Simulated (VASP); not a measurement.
# LaCdSn (P1) in VASP: single point with r2SCAN

Aim: the single point of LaCdSn with r2SCAN.

Everything below comes from runs of VASP 6.6.1. Logs are shortened: lines on timing, memory, paths and dates and some standing lists are left out, and cuts for length are marked.

## Step 1: The cell of the first run

The typed cell holds 6 atoms: a = 4.259 Å, b = 4.238 Å, c = 8.489 Å, α = 74.65°, β = 75.49°, γ = 89.98°.

## Step 2: Single point, r2SCAN

Input file POSCAR:

```
LaCdSn
1.0
    0.0006685969      4.2594167483      0.0011964149
    4.2376958087      0.0006867054     -0.0357551365
    2.1799326838      2.1287019057     -7.9232924045
La Sn Cd
2 2 2
Direct
    0.9826746259      0.9911932212      0.0248857201
    0.7405557598      0.2231207935      0.5089331756
    0.4069482390      0.4043220711      0.1759851413
    0.1518786730      0.5717901512      0.6866892243
    0.5712967868      0.6580645612      0.8479508805
    0.3147579155      0.8085882018      0.3600458582
```

Input file INCAR.step1:

```
SYSTEM = LaCdSn
PREC = Accurate
ENCUT = 520
ISMEAR = -1
SIGMA = 0.1
LREAL = .FALSE.
LASPH = .TRUE.
NELM = 100
NBANDS = 46
GGA = PE
ALGO = Normal
EDIFF = 1E-4
LWAVE = .TRUE.
LCHARG = .FALSE.
```

Input file INCAR.step2:

```
SYSTEM = LaCdSn
PREC = Accurate
ENCUT = 520
EDIFF = 1E-6
ISMEAR = -1
SIGMA = 0.1
LREAL = .FALSE.
LASPH = .TRUE.
NELM = 100
ALGO = Normal
ISIF = 2
LWAVE = .FALSE.
LCHARG = .FALSE.
METAGGA = R2SCAN
LMIXTAU = .TRUE.
NBANDS = 46
ISTART = 1
```

Input file KPOINTS:

```
Automatic mesh
0
Gamma
  4 4 3
  0.5 0.5 0.5
```

Potentials or basis: VASP PAW PBE potentials, release 64 (La, Sn_d, Cd).

Started as:

```bash
cat potpaw_PBE.64/La/POTCAR potpaw_PBE.64/Sn_d/POTCAR potpaw_PBE.64/Cd/POTCAR > POTCAR
cp INCAR.step1 INCAR
mpirun -np 1 vasp_std > vasp.out
cp INCAR.step2 INCAR
mpirun -np 1 vasp_std > vasp.out
```

OUTCAR:

```text
SYSTEM = LaCdSn
   PREC = Accurate
   ENCUT = 520
   EDIFF = 1E-6
   ISMEAR = -1
   LREAL = .FALSE.
   LASPH = .TRUE.
   NELM = 100
   ISIF = 2
   METAGGA = R2SCAN
   ISTART = 1

 ion  position               nearest neighbor table
   1  0.983  0.991  0.025-   5 3.12   5 3.13   4 3.17   3 3.21   3 3.21   3 3.25   3 3.25   6 3.40
                             6 3.40   5 3.52   5 3.52   4 3.69
   2  0.741  0.223  0.509-   5 3.14   4 3.17   4 3.17   6 3.21   6 3.21   6 3.24   6 3.24   3 3.39
                             3 3.39   4 3.48   4 3.48
   3  0.407  0.404  0.176-   6 2.56   6 2.58   5 2.62   1 3.21   1 3.21   1 3.25   1 3.25   2 3.39
                             2 3.39
   4  0.152  0.572  0.687-   5 2.59   5 2.59   6 2.60   2 3.17   2 3.17   1 3.17   2 3.48   2 3.48
                             1 3.69
   5  0.571  0.658  0.848-   4 2.59   4 2.59   3 2.62   1 3.12   1 3.13   2 3.14   1 3.52   1 3.52

   6  0.315  0.809  0.360-   3 2.56   3 2.58   4 2.60   2 3.21   2 3.21   2 3.24   2 3.24   1 3.40
                             1 3.40

  LATTYP: Found a triclinic cell.
 ALAT       =     8.4268696935
 B/A-ratio  =     0.5054566077
 C/A-ratio  =     0.5028969067
 COS(alpha) =     0.0003166348
 COS(beta)  =     0.2364040078
 COS(gamma) =     0.2532304958

  Lattice vectors:

 A1 = (  -2.0584317218,  -2.1314015480,  -7.8887336829)
 A2 = (  -0.0006685969,  -4.2594167483,  -0.0011964149)
 A3 = (  -4.2376958087,  -0.0006867054,   0.0357551365)

Analysis of symmetry for initial positions (statically):
=====================================================================
 Subroutine PRICEL returns:
 Original cell was already a primitive cell.

 Routine SETGRP: Setting up the symmetry group for a
 triclinic supercell.

 Subroutine GETGRP returns: Found  1 space group operations
 (whereof  1 operations were pure point group operations)
 out of a pool of  2 trial point group operations.

The static configuration has the point symmetry C_1 .

Analysis of symmetry for dynamics (positions and initial velocities):
=====================================================================
 Subroutine PRICEL returns:
 Original cell was already a primitive cell.

 Routine SETGRP: Setting up the symmetry group for a
 triclinic supercell.

 Subroutine GETGRP returns: Found  1 space group operations
 (whereof  1 operations were pure point group operations)
 out of a pool of  2 trial point group operations.

The dynamic configuration has the point symmetry C_1 .

 Subroutine INISYM returns: Found  1 space group operations
 (whereof  1 operations are pure point group operations),
 and found     1 'primitive' translations

----------------------------------------------------------------------------------------

                                     Primitive cell

  volume of cell :     142.6952

  direct lattice vectors                    reciprocal lattice vectors
     0.000668597  4.259416748  0.001196415     0.000495259  0.234756096  0.063206727
     4.237695809  0.000686705 -0.035755136     0.236526247 -0.000055402  0.065060500
     2.179932684  2.128701906 -7.923292404    -0.001067288  0.000035698 -0.126494212

  length of vectors
     4.259416969  4.237846702  8.488936378     0.243116763  0.245311103  0.126498719

  position of ions in fractional coordinates (direct lattice)
     0.982674626  0.991193221  0.024885720
     0.740555760  0.223120794  0.508933176
     0.406948239  0.404322071  0.175985141
     0.151878673  0.571790151  0.686689224
     0.571296787  0.658064561  0.847950881
     0.314757916  0.808588202  0.360045858

  ion indices of the primitive-cell ions
   primitive index   ion index
                 1           1
                 2           2
                 3           3
                 4           4
                 5           5
                 6           6

----------------------------------------------------------------------------------------

 KPOINTS: Automatic mesh

Automatic generation of k-mesh.
 Grid dimensions read from file:
 generate k-points for:    4    4    3

 Generating k-lattice:

  Cartesian coordinates                     Fractional coordinates (reciprocal lattice)
     0.000123815  0.058689024  0.015801682     0.250000000  0.000000000 -0.000000000
     0.059131562 -0.000013850  0.016265125    -0.000000000  0.250000000  0.000000000
    -0.000355763  0.000011899 -0.042164737     0.000000000  0.000000000  0.333333333

  Length of vectors
     0.060779191  0.061327776  0.042166240

  Shift w.r.t. Gamma in fractional coordinates (k-lattice)
     0.500000000  0.500000000  0.500000000

 Subroutine IBZKPT returns following result:
 ===========================================

 Found     24 irreducible k-points:

 Following reciprocal coordinates:
            Coordinates               Weight
  0.125000  0.125000  0.166667      2.000000
  0.375000  0.125000  0.166667      2.000000
 -0.375000  0.125000  0.166667      2.000000
 -0.125000  0.125000  0.166667      2.000000
  0.125000  0.375000  0.166667      2.000000
  0.375000  0.375000  0.166667      2.000000
[... 16 lines left out ...]
 -0.375000  0.375000  0.500000      2.000000
 -0.125000  0.375000  0.500000      2.000000
   k-points           NKPTS =     24   k-points in BZ     NKDIM =     24   number of bands    NBANDS=     46
   number of dos      NEDOS =    301   number of ions     NIONS =      6
   total plane-waves  NPLWV =  65536
   dimension x,y,z NGX =    32 NGY =   32 NGZ =   64
   dimension x,y,z NGXF=    64 NGYF=   64 NGZF=  128
   ions per type =               2   2   2
   NGX,Y,Z   is equivalent  to a cutoff of  12.49, 12.55, 12.53 a.u.
   NGXF,Y,Z  is equivalent  to a cutoff of  24.98, 25.11, 25.07 a.u.
 SYSTEM =  LaCdSn
   PREC   = accura    normal or accurate (medium, high low for compatibility)
   ISTART =      1    job   : 0-new  1-cont  2-samecut
   ICHARG =      0    charge: 1-file 2-atom 10-const
   ISPIN  =      1    spin polarized calculation?
   LNONCOLLINEAR =      F non collinear calculations
   LSORBIT =      F    spin-orbit coupling
   LASPH  =      T    aspherical Exc in radial PAW
   ENCUT  =  520.0 eV  38.22 Ry    6.18 a.u.   7.92  7.88 15.78*2*pi/ulx,y,z
   NELM   =    100;   NELMIN=  2; NELMDL=  0     # of ELM steps
   EDIFF  = 0.1E-05   stopping-criterion for ELM
   LREAL  =      F    real-space projection
   EDIFFG = 0.1E-04   stopping-criterion for IOM
   NSW    =      0    number of steps for IOM
   IBRION =     -1    ionic relax: 0-MD 1-quasi-New 2-CG
   NFREE  =      0    steps in history (QN), initial steepest desc. (CG)
   ISIF   =      2    stress and relaxation
   ISYM   =      2    0-nonsym 1-usesym 2-fastsym
   POTIM  = 0.5000    time-step for ionic-motion
   TEBEG  =    0.0;   TEEND  =   0.0 temperature during run
   PSTRESS=    0.0 pullay stress
   NELECT =      74.0000    total number of electrons
   NUPDOWN=      -1.0000    fix difference up-down
   EMIN   =  10.00;   EMAX   =-10.00  energy-range for DOS
   EFERMI =   0.00;   METHOD = LEGACY
   ISMEAR =    -1;   SIGMA  =   0.10  broadening in eV -4-tet -1-fermi 0-gaus
   EFERMI_NEDOS =   21; number of points for ismear=-14 and -15
   IALGO  =     38    algorithm
   IMIX   =      4    mixing-type and parameters
     AMIX     =   0.40;   BMIX     =  1.00
     AMIX_MAG =   1.60;   BMIX_MAG =  1.00
  volume/ion in A,a.u.               =      23.78       160.49
  Fermi-wavevector in a.u.,A,eV,Ry     =   1.315272  2.485504 23.537277  1.729941
  Thomas-Fermi vector in A             =   2.445467
   LORBIT       =      0    0 simple, 1 ext, 2 COOP (PROOUT), +10 PAW based schemes
   METAGGA = R2SCAN    functional components
   LHFCALC =     F    Hartree Fock is set to
   AEXX    =    0.0000 exact exchange contribution
   IVDW    =     0    specifies the selected vdW correction
   LEPSILON=     F    determine dielectric tensor
   LRPA    =     F    only Hartree local field effects (RPA)
 non-spin polarized calculation
  energy-cutoff  :      520.00
  volume of cell :      142.70
 maximum number of plane-waves:      3861
   NGX = 15   NGY = 15   NGZ = 31

 number of electron      74.0000001 magnetization

 Free energy of the ion-electron system (eV)
  ---------------------------------------------------
  ext. energy  EPLUGINS =         0.00000000
  ---------------------------------------------------
  free energy    TOTEN  =      -151.33809214 eV

  energy without entropy =     -151.27058731  energy(sigma->0) =     -151.30433973

 E-fermi :   8.2612     XC(G=0): -11.8119

 val. band max:        8.0821367506   @ k =   0.1250   0.3750   0.5000
 cond. band min:       8.3201636309   @ k =  -0.1250  -0.1250   0.1667
 fundamental gap:      0.2380268803
 Fermi energy:         8.2612123042

 k-point     1 :       0.1250    0.1250    0.1667
  band No.  band energies     occupation
      1     -25.3645      2.00000
      2     -25.3027      2.00000
      3     -13.4485      2.00000
      4     -13.4376      2.00000
      5     -13.4303      2.00000
      6     -13.4059      2.00000
[... 38 lines left out ...]
     45      10.8748      0.00000
     46      10.9626      0.00000

 k-point     2 :       0.3750    0.1250    0.1667
  band No.  band energies     occupation
      1     -25.3510      2.00000
      2     -25.2903      2.00000
      3     -13.4528      2.00000
      4     -13.4332      2.00000
      5     -13.4265      2.00000
      6     -13.4047      2.00000
[... 38 lines left out ...]
     45      10.9331      0.00000
     46      10.9980      0.00000

 k-point     3 :      -0.3750    0.1250    0.1667
  band No.  band energies     occupation
      1     -25.3508      2.00000
      2     -25.2905      2.00000
      3     -13.4525      2.00000
      4     -13.4331      2.00000
      5     -13.4266      2.00000
      6     -13.4055      2.00000
[... 1018 lines left out ...]
     45      10.9740      0.00000
     46      11.0112      0.00000

 k-point    24 :      -0.1250    0.3750    0.5000
  band No.  band energies     occupation
      1     -25.3498      2.00000
      2     -25.2904      2.00000
      3     -13.4491      2.00000
      4     -13.4372      2.00000
      5     -13.4336      2.00000
      6     -13.3948      2.00000
[... 38 lines left out ...]
     45      10.8746      0.00000
     46      10.9643      0.00000

------------------------ aborting loop because EDIFF is reached ----------------------------------------

  FORCE on cell =-STRESS in cart. coord.  units (eV):
  Direction    XX          YY          ZZ          XY          YZ          ZX
  --------------------------------------------------------------------------------------
  -------------------------------------------------------------------------------------
  Total       18.0291564     17.9690180     18.1193904      0.0037767      0.0036775      0.0012517
  in kB      202.4308693    201.7556368    203.4440137      0.0424044      0.0412911      0.0140540
  external PRESSURE =     202.5435066 kB  Pullay stress =       0.0000000 kB

 VOLUME and BASIS-vectors are now :
 -----------------------------------------------------------------------------
  energy-cutoff  :      520.00
  volume of cell :      142.70
      direct lattice vectors                 reciprocal lattice vectors
     0.000668597  4.259416748  0.001196415     0.000495259  0.234756096  0.063206727
     4.237695809  0.000686705 -0.035755136     0.236526247 -0.000055402  0.065060500
     2.179932684  2.128701906 -7.923292404    -0.001067288  0.000035698 -0.126494212

 POSITION                                       TOTAL-FORCE (eV/Angst)
 -----------------------------------------------------------------------------------
      4.25528      4.23928     -0.23144         0.003896      0.003710     -0.000288
      2.05545      4.23786     -4.03952        -0.000182     -0.002657     -0.001894
      2.09730      2.10826     -1.40835        -0.000818     -0.000448      0.013884
      3.92011      2.10906     -5.46110        -0.024354      0.001339      0.000634
      4.63754      4.23888     -6.74141         0.020430     -0.000847     -0.004152
      4.21164      2.10767     -2.88128         0.001029     -0.001098     -0.008185
 -----------------------------------------------------------------------------------
    total drift:                               -0.001404      0.000140     -0.001706

  FREE ENERGIE OF THE ION-ELECTRON SYSTEM (eV)
  ---------------------------------------------------
  free  energy   TOTEN  =      -151.3380921428 eV

  energy  without entropy=     -151.2705873093  energy(sigma->0) =     -151.30433973
```

It took 11 min on 1 thread of Intel Xeon Platinum 8375C at 2.90GHz (Ice Lake), shared host; peak memory 0.37 GiB.

What came out:

```yaml
Free_energy: -151.3381 eV
Pressure: 20.3 GPa
Largest_force: 0.024 eV/Å
Band_gap_on_the_k_mesh: zero (band 37 reaches 8.80 eV, above the bottom of band 38 at 7.98 eV)
```

Forces on the atoms (eV/Å):
```
La   0.004  0.004  0.000
La   0.000 -0.003 -0.002
Sn  -0.001  0.000  0.014
Sn  -0.024  0.001  0.001
Cd   0.020 -0.001 -0.004
Cd   0.001 -0.001 -0.008
```

Levels at points of the mesh, in eV from the Fermi level:
```tsv
k point	band 35	band 36	band 37	band 38	band 39	band 40
(0.12, 0.12, 0.17)	-1.03	-0.70	0.51	0.76	1.19	1.50
```

Caveat: the k points lie up to 0.39 Å⁻¹ apart; the PAW data sets were made with another functional, which shifts forces and pressure a little; spin-orbit coupling is left out, which moves the levels of the heavy elements.
